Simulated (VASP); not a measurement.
# Li2Sm (P6_3/mmc) in VASP: relaxation of cell and atoms with PBE

Aim: the relaxation of cell and atoms of Li2Sm with PBE.

Program: VASP 6.6.1. These are calculated values, not measurements. Logs are shortened: lines on timing, memory, paths and dates and some standing lists are left out, and cuts for length are marked.

## Step 1: The cell of the first run

It takes space group P6_3/mmc (No. 194, hexagonal). The conventional cell has a = 5.363 Å, b = 5.363 Å, c = 6.105 Å, α = 90.00°, β = 90.00°, γ = 120.00°. Within 4.0 Å of Li (site symmetry -3m) lie 8 Li at 3.05 to 3.45 Å and 6 Sm at 3.45 Å. Within 4.0 Å of Li (site symmetry -6m2) lie 5 Sm at 3.05 to 3.10 Å and 6 Li at 3.45 Å. Sm (site symmetry -6m2) has 11 Li at 3.05 to 3.45 Å within 4.0 Å.

The cell was generated, and may not be a known phase.

## Step 2: Relaxation of cell and atoms, PBE

File INCAR:

```
  PREC = Accurate
  ENCUT = 750
  EDIFF = 1E-7
  ISMEAR = 0
  SIGMA = 0.1
  LREAL = F
  LASPH = T
  NELM = 200
  ALGO = Normal
  ISIF = 3
  LWAVE = F
  LCHARG = F
  GGA = PE
  IBRION = 2
  NSW = 100
  EDIFFG = -0.01
  GGA_COMPAT = F
  NELMIN = 4
  LMAXMIX = 6
```

File KPOINTS:

```
regular mesh
0
Gamma
  12 12 6
```

File POSCAR:

```
Li2Sm
1.0
    5.3630865959      0.0000000000      0.0000000000
   -2.6815432980      4.6445692348      0.0000000000
    0.0000000000      0.0000000000      6.1054516067
Li Sm
4 2
Direct
    0.0000000000      0.0000000000      0.0000000000
    0.0000000000      0.0000000000      0.5000000000
    0.3333333333      0.6666666667      0.2500000000
    0.6666666667      0.3333333333      0.7500000000
    0.3333333333      0.6666666667      0.7500000000
    0.6666666667      0.3333333333      0.2500000000
```

Potentials or basis: VASP PAW PBE potentials, release 64 (Li_sv, Sm_3), 4f in core.

Launch:

```sh
$ cat potpaw_PBE.64/Li_sv/POTCAR potpaw_PBE.64/Sm_3/POTCAR > POTCAR
$ mpirun -np 1 vasp_std > vasp.out
```

OUTCAR:

```text
PREC = Accurate
   ENCUT = 750
   EDIFF = 1E-7
   ISMEAR = 0
   LREAL = F
   LASPH = T
   NELM = 200
   ISIF = 3
   GGA = PE
   IBRION = 2
   NSW = 100
   EDIFFG = -0.01
   NELMIN = 4

 ion  position               nearest neighbor table
   1  0.000  0.000  0.000-
   2  0.000  0.000  0.500-
   3  0.333  0.667  0.250-   5 3.05   5 3.05   6 3.10   6 3.10   6 3.10
   4  0.667  0.333  0.750-   6 3.05   6 3.05   5 3.10   5 3.10   5 3.10
   5  0.333  0.667  0.750-   3 3.05   3 3.05   4 3.10   4 3.10   4 3.10
   6  0.667  0.333  0.250-   4 3.05   4 3.05   3 3.10   3 3.10   3 3.10

  LATTYP: Found a hexagonal cell.
 ALAT       =     5.3630865959
 C/A-ratio  =     1.1384212240

  Lattice vectors:

 A1 = (   5.3630865959,   0.0000000000,   0.0000000000)
 A2 = (  -2.6815432980,   4.6445692348,   0.0000000000)
 A3 = (   0.0000000000,   0.0000000000,   6.1054516067)

Analysis of symmetry for initial positions (statically):
=====================================================================
 Subroutine PRICEL returns:
 Original cell was already a primitive cell.

 Routine SETGRP: Setting up the symmetry group for a
 hexagonal supercell.

 Subroutine GETGRP returns: Found 24 space group operations
 (whereof 12 operations were pure point group operations)
 out of a pool of 24 trial point group operations.

The static configuration has the point symmetry D_3d.
 The point group associated with its full space group is D_6h.

Analysis of symmetry for dynamics (positions and initial velocities):
=====================================================================
 Subroutine PRICEL returns:
 Original cell was already a primitive cell.

 Routine SETGRP: Setting up the symmetry group for a
 hexagonal supercell.

 Subroutine GETGRP returns: Found 24 space group operations
 (whereof 12 operations were pure point group operations)
 out of a pool of 24 trial point group operations.

The dynamic configuration has the point symmetry D_3d.
 The point group associated with its full space group is D_6h.

 Subroutine INISYM returns: Found 24 space group operations
 (whereof 12 operations are pure point group operations),
 and found     1 'primitive' translations

----------------------------------------------------------------------------------------

                                     Primitive cell

  volume of cell :     152.0821

  direct lattice vectors                    reciprocal lattice vectors
     5.363086596  0.000000000  0.000000000     0.186459790  0.107652610  0.000000000
    -2.681543298  4.644569235  0.000000000     0.000000000  0.215305220  0.000000000
     0.000000000  0.000000000  6.105451607     0.000000000  0.000000000  0.163788048

  length of vectors
     5.363086596  5.363086596  6.105451607     0.215305220  0.215305220  0.163788048

  position of ions in fractional coordinates (direct lattice)
     0.000000000  0.000000000  0.000000000
     0.000000000  0.000000000  0.500000000
     0.333333333  0.666666667  0.250000000
     0.666666667  0.333333333  0.750000000
     0.333333333  0.666666667  0.750000000
     0.666666667  0.333333333  0.250000000

  ion indices of the primitive-cell ions
   primitive index   ion index
                 1           1
                 2           2
                 3           3
                 4           4
                 5           5
                 6           6

----------------------------------------------------------------------------------------

 KPOINTS: regular mesh

Automatic generation of k-mesh.
 Grid dimensions read from file:
 generate k-points for:   12   12    6

 Generating k-lattice:

  Cartesian coordinates                     Fractional coordinates (reciprocal lattice)
     0.015538316  0.008971051  0.000000000     0.083333333  0.000000000  0.000000000
     0.000000000  0.017942102  0.000000000     0.000000000  0.083333333  0.000000000
     0.000000000  0.000000000  0.027298008     0.000000000  0.000000000  0.166666667

  Length of vectors
     0.017942102  0.017942102  0.027298008

  Shift w.r.t. Gamma in fractional coordinates (k-lattice)
     0.000000000  0.000000000  0.000000000

 Subroutine IBZKPT returns following result:
 ===========================================

 Found     76 irreducible k-points:

 Following reciprocal coordinates:
            Coordinates               Weight
  0.000000  0.000000  0.000000      1.000000
  0.083333 -0.000000  0.000000      6.000000
  0.166667 -0.000000  0.000000      6.000000
  0.250000 -0.000000  0.000000      6.000000
  0.333333 -0.000000  0.000000      6.000000
  0.416667 -0.000000  0.000000      6.000000
[... 16 lines left out ...]
  0.250000 -0.000000  0.166667     12.000000
  0.333333 -0.000000  0.166667     12.000000
 [... further k-points ...]
   k-points           NKPTS =     76   k-points in BZ     NKDIM =     76   number of bands    NBANDS=     21
   number of dos      NEDOS =    301   number of ions     NIONS =      6
   total plane-waves  NPLWV = 129024
   dimension x,y,z NGX =    48 NGY =   48 NGZ =   56
   dimension x,y,z NGXF=    96 NGYF=   96 NGZF=  112
   ions per type =               4   2
   NGX,Y,Z   is equivalent  to a cutoff of  14.88, 14.88, 15.25 a.u.
   NGXF,Y,Z  is equivalent  to a cutoff of  29.76, 29.76, 30.50 a.u.
 SYSTEM =  unknown system
   PREC   = accura    normal or accurate (medium, high low for compatibility)
   ISTART =      0    job   : 0-new  1-cont  2-samecut
   ICHARG =      2    charge: 1-file 2-atom 10-const
   ISPIN  =      1    spin polarized calculation?
   LNONCOLLINEAR =      F non collinear calculations
   LSORBIT =      F    spin-orbit coupling
   LASPH  =      T    aspherical Exc in radial PAW
   ENCUT  =  750.0 eV  55.12 Ry    7.42 a.u.  11.98 11.98 13.63*2*pi/ulx,y,z
   NELM   =    200;   NELMIN=  4; NELMDL= -5     # of ELM steps
   EDIFF  = 0.1E-06   stopping-criterion for ELM
   LREAL  =      F    real-space projection
   EDIFFG = -.1E-01   stopping-criterion for IOM
   NSW    =    100    number of steps for IOM
   IBRION =      2    ionic relax: 0-MD 1-quasi-New 2-CG
   NFREE  =      1    steps in history (QN), initial steepest desc. (CG)
   ISIF   =      3    stress and relaxation
   ISYM   =      2    0-nonsym 1-usesym 2-fastsym
   POTIM  = 0.5000    time-step for ionic-motion
   TEBEG  =    0.0;   TEEND  =   0.0 temperature during run
   PSTRESS=    0.0 pullay stress
   NELECT =      34.0000    total number of electrons
   NUPDOWN=      -1.0000    fix difference up-down
   EMIN   =  10.00;   EMAX   =-10.00  energy-range for DOS
   EFERMI =   0.00;   METHOD = LEGACY
   ISMEAR =     0;   SIGMA  =   0.10  broadening in eV -4-tet -1-fermi 0-gaus
   EFERMI_NEDOS =   21; number of points for ismear=-14 and -15
   IALGO  =     38    algorithm
   IMIX   =      4    mixing-type and parameters
     AMIX     =   0.40;   BMIX     =  1.00
     AMIX_MAG =   1.60;   BMIX_MAG =  1.00
  volume/ion in A,a.u.               =      25.35       171.05
  Fermi-wavevector in a.u.,A,eV,Ry     =   0.993593  1.877618 13.432035  0.987227
  Thomas-Fermi vector in A             =   2.125485
   LORBIT       =      0    0 simple, 1 ext, 2 COOP (PROOUT), +10 PAW based schemes
   GGA     = PE    functional components
   LHFCALC =     F    Hartree Fock is set to
   AEXX    =    0.0000 exact exchange contribution
   IVDW    =     0    specifies the selected vdW correction
   LEPSILON=     F    determine dielectric tensor
   LRPA    =     F    only Hartree local field effects (RPA)
 conjugate gradient relaxation of ions
 non-spin polarized calculation
 Gauss-broadening in eV      SIGMA  =   0.10
  energy-cutoff  :      750.00
  volume of cell :      152.08
 maximum number of plane-waves:      7134
 NGX is ok and might be reduce to    48

--------------------------------------- Ionic step        1  -------------------------------------------

 number of electron      33.9999987 magnetization

 Free energy of the ion-electron system (eV)
  ---------------------------------------------------
  ext. energy  EPLUGINS =         0.00000000
  ---------------------------------------------------
  free energy    TOTEN  =       -15.44315808 eV

  energy without entropy =      -15.40463303  energy(sigma->0) =      -15.42389555

------------------------ aborting loop because EDIFF is reached ----------------------------------------

  FORCE on cell =-STRESS in cart. coord.  units (eV):
  Direction    XX          YY          ZZ          XY          YZ          ZX
  --------------------------------------------------------------------------------------
  -------------------------------------------------------------------------------------
  Total        0.1392976      0.1392976     -0.1822763     -0.0000000      0.0000000      0.0000000
  in kB        1.4674935      1.4674935     -1.9202720     -0.0000000      0.0000000      0.0000000
  external PRESSURE =       0.3382383 kB  Pullay stress =       0.0000000 kB
[... 65 lines left out ...]
  energy  without entropy=      -15.4051158955  energy(sigma->0) =      -15.42437125

--------------------------------------- Ionic step        3  -------------------------------------------

 number of electron      33.9999992 magnetization

 Free energy of the ion-electron system (eV)
  ---------------------------------------------------
  ext. energy  EPLUGINS =         0.00000000
  ---------------------------------------------------
  free energy    TOTEN  =       -15.44387236 eV

  energy without entropy =      -15.40537414  energy(sigma->0) =      -15.42462325

 E-fermi :   1.5104     XC(G=0):  -8.2536

 val. band max:        1.5089279475   @ k =   0.1667  -0.0000   0.3333
 cond. band min:       1.5139433787   @ k =   0.4167  -0.0000   0.3333
 fundamental gap:      0.0050154313
 Fermi energy:         1.5104215340

 k-point     1 :       0.0000    0.0000    0.0000
  band No.  band energies     occupation
      1     -44.4030      2.00000
      2     -44.4017      2.00000
      3     -44.3950      2.00000
      4     -44.3893      2.00000
      5     -40.1222      2.00000
      6     -40.1152      2.00000
[... 550 lines left out ...]
      5     -40.1205      2.00000
      6     -40.1170      2.00000
[... 13 lines left out ...]
     20       2.0375      0.00000
     21       2.7308      0.00000

 [... further k-points ...]

------------------------ aborting loop because EDIFF is reached ----------------------------------------

  FORCE on cell =-STRESS in cart. coord.  units (eV):
  Direction    XX          YY          ZZ          XY          YZ          ZX
  --------------------------------------------------------------------------------------
  -------------------------------------------------------------------------------------
  Total        0.0029838      0.0029838     -0.0554666     -0.0000000      0.0000000     -0.0000000
  in kB        0.0313841      0.0313841     -0.5833993     -0.0000000      0.0000000     -0.0000000
  external PRESSURE =      -0.1735437 kB  Pullay stress =       0.0000000 kB
[... 21 lines left out ...]
  FREE ENERGIE OF THE ION-ELECTRON SYSTEM (eV)
  ---------------------------------------------------
  free  energy   TOTEN  =       -15.4438723556 eV

  energy  without entropy=      -15.4053741397  energy(sigma->0) =      -15.42462325

 reached required accuracy - stopping structural energy minimisation
```

Wall time 9.3 min (1 thread of Intel Xeon Platinum 8375C at 2.90GHz (Ice Lake), shared host); peak memory 0.61 GiB.

What came out:

```yaml
Free_energy: -15.4439 eV
Relaxed_volume: 25.39 Å³/atom
Relaxed_cell: a = 5.376 Å, b = 5.376 Å, c = 6.087 Å, α = 90.00°, β = 90.00°, γ = 120.00°
Space_group_after_relaxing_to_0.1_Å: P6_3/mmc (No. 194)
Energy_gained_by_relaxing: 0.1 meV/atom
Ionic_steps: 3
Pressure_after_relaxing: 0.0 GPa
Band_gap_on_the_k_mesh: zero (bands 17 and 18 overlap by 0.72 eV)
```

The path:
```tsv
step	energy change (eV)	largest force (eV/Å)	pressure (GPa)	volume (Å³)
1	0.0000	0.0000	0.03	152.08
2	-0.0005	0.0000	0.00	152.20
3	-0.0007	0.0000	-0.02	152.33
```

Final structure:
```
Li Sm
1.0
     5.37564    0.00000    0.00000
    -2.68782    4.65544    0.00000
     0.00000    0.00000    6.08676
Li Sm
4 2
Direct
  0.00000 0.00000 0.00000
  0.00000 0.00000 0.50000
  0.33333 0.66667 0.25000
  0.66667 0.33333 0.75000
  0.33333 0.66667 0.75000
  0.66667 0.33333 0.25000
```

Caveat: spin-orbit coupling is left out, which moves the levels of the heavy elements; the 4f electrons are frozen in the core, so they carry no moment and show no levels. Spin polarisation is off, so any magnetic state and its effect on volume and gap are missing.
